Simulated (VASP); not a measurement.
Write the native input for VASP 6.6.1 that does the following.

```
Task                   : single point
Functional             : PBE
Potentials or basis    : VASP PAW PBE potentials, release 64 (Mg, Se)
Cutoff                 : 600 eV
k mesh                 : 4 × 4 × 4
Occupations            : gaussian, width 0.01 eV
Spin                   : no spin polarisation
Dipole correction      : no
Further INCAR settings : ALGO = Normal; EDIFF = 1e-06; NBANDS = 11
```

The structure of MgSe lies in POSCAR:

```
MgSe
1.0
   -0.0239500000      2.7432000000      2.7756300000
    2.7058000000      0.0289900000      2.7227000000
    2.7549200000      2.7393800000     -0.0201300000
Mg Se
1 1
Direct
    0.0615959866      0.9848572365      0.9602582620
    0.4749600000      0.5409400000      0.4597600000
```

These files were run (other wordings do the same):

INCAR

```
PREC = Accurate
ENCUT = 600
EDIFF = 1E-6
ISMEAR = 0
SIGMA = 0.01
LREAL = False
LASPH = True
NELM = 120
ALGO = Normal
ISIF = 2
LWAVE = False
LCHARG = True
GGA = PE
LELF = True
LVHAR = True
NBANDS = 11
GGA_COMPAT = False
```

KPOINTS

```
regular mesh
0
Gamma
  4 4 4
```

Potentials or basis: VASP PAW PBE potentials, release 64 (Mg, Se).

Command:

```console
$ cat potpaw_PBE.64/Mg/POTCAR potpaw_PBE.64/Se/POTCAR > POTCAR
$ mpirun -np 1 vasp_std > vasp.out
```

Results of the run:

```json
{"Pressure": "3.3 GPa", "Largest force": "0.797 eV/Å", "Band gap on the k mesh": "1.63 eV (least direct gap 2.32 eV)"}
```

Caveat: the k points lie up to 0.50 Å⁻¹ apart.

Run time: 25 s on 1 thread of Intel Xeon 8259CL, on a shared host, peak memory 0.18 GiB.
